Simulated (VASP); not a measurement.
TiCl4, 5 atoms in the cell. The cell holds a molecule in a box, 5 atoms: a = 13.871 Å, b = 14.371 Å, c = 14.871 Å, α = 90.00°, β = 90.00°, γ = 90.00°. 

- Program: VASP 6.6.1
- Task: single point
- Functional: PBE
- Dispersion: D4
- Potentials or basis: VASP PAW PBE potentials, release 64 (Ti_sv, Cl)
- Cutoff: 400 eV
- k mesh: 1 × 1 × 1
- Occupations: gaussian, width 0.005 eV
- Spin: no spin polarisation
- Dipole correction: no
- Further INCAR settings: ALGO = Normal; EDIFF = 1e-06; NBANDS = 28; NELMDL = -8

Potentials or basis: VASP PAW PBE potentials, release 64 (Ti_sv, Cl).

Command:

```sh
$ cat potpaw_PBE.64/Ti_sv/POTCAR potpaw_PBE.64/Cl/POTCAR > POTCAR
$ mpirun -np 1 vasp_gam > vasp.out
```

Hardware: 1 thread of Intel Xeon 8481C, with other jobs on the host.

Problem. How long does it take, and how much memory?

Solution. Run time: 3.9 min on 1 thread of Intel Xeon 8481C (shared host), peak memory 1.3 GiB. Counts: scf iterations 29, k points 1.
